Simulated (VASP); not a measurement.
Wanted: the native input for a VASP 6.6.1 run.

* Task: single point
* Functional: PBEsol
* Potentials or basis: VASP PAW PBE potentials, release 64 (O, Te, Cd)
* Cutoff: 600 eV
* k mesh: 3 × 3 × 3
* Occupations: fermi-dirac, width 0.02 eV
* Spin: no spin polarisation
* Dipole correction: no
* Further INCAR settings: ALGO = Normal; EDIFF = 1e-06; NBANDS = 26

The structure of Cd2TeO lies in POSCAR:

```
Cd2TeO
1.0
    1.8891046715      1.0906750906      6.4185605697
   -1.8891046715      1.0906750906      6.4185605697
    0.0000000000     -2.1813501812      6.4185605697
O Te Cd
1 1 2
Direct
    1.0000000000      0.0000000000      0.0000000000
    0.5000000000      0.5000000000      0.5000000000
    0.2722029345      0.2722029345      0.2722029345
    0.7277970655      0.7277970655      0.7277970655
```

These files were run (other wordings do the same):

INCAR

```
ALGO = Normal
EDIFF = 1E-6
ENCUT = 600
GGA = PS
GGA_COMPAT = False
ISIF = 2
ISMEAR = -1
LASPH = True
LCHARG = False
LREAL = False
LWAVE = False
NBANDS = 26
NELM = 120
PREC = Accurate
SIGMA = 0.02
```

KPOINTS

```
k-points
0
Gamma
  3 3 3
```

Potentials or basis: VASP PAW PBE potentials, release 64 (O, Te, Cd).

The run is started by

```sh
$ cat potpaw_PBE.64/O/POTCAR potpaw_PBE.64/Te/POTCAR potpaw_PBE.64/Cd/POTCAR > POTCAR
$ mpirun -np 1 vasp_std > vasp.out
```

It gave:

- Pressure: -1.0 GPa
- Largest force: 0.288 eV/Å
- Band gap on the k mesh: zero (bands 18 and 19 overlap by 0.09 eV)

Caveat: the k points lie up to 0.65 Å⁻¹ apart; semilocal functionals underestimate gaps, and a narrow one can read as zero; the PAW data sets were made with another functional, which shifts forces and pressure a little; spin-orbit coupling is left out, which moves the levels of the heavy elements.

Wall time 86 s on 1 thread of Intel(R) Xeon(R) Processor (Emerald Rapids) (shared host), peak memory 0.38 GiB.
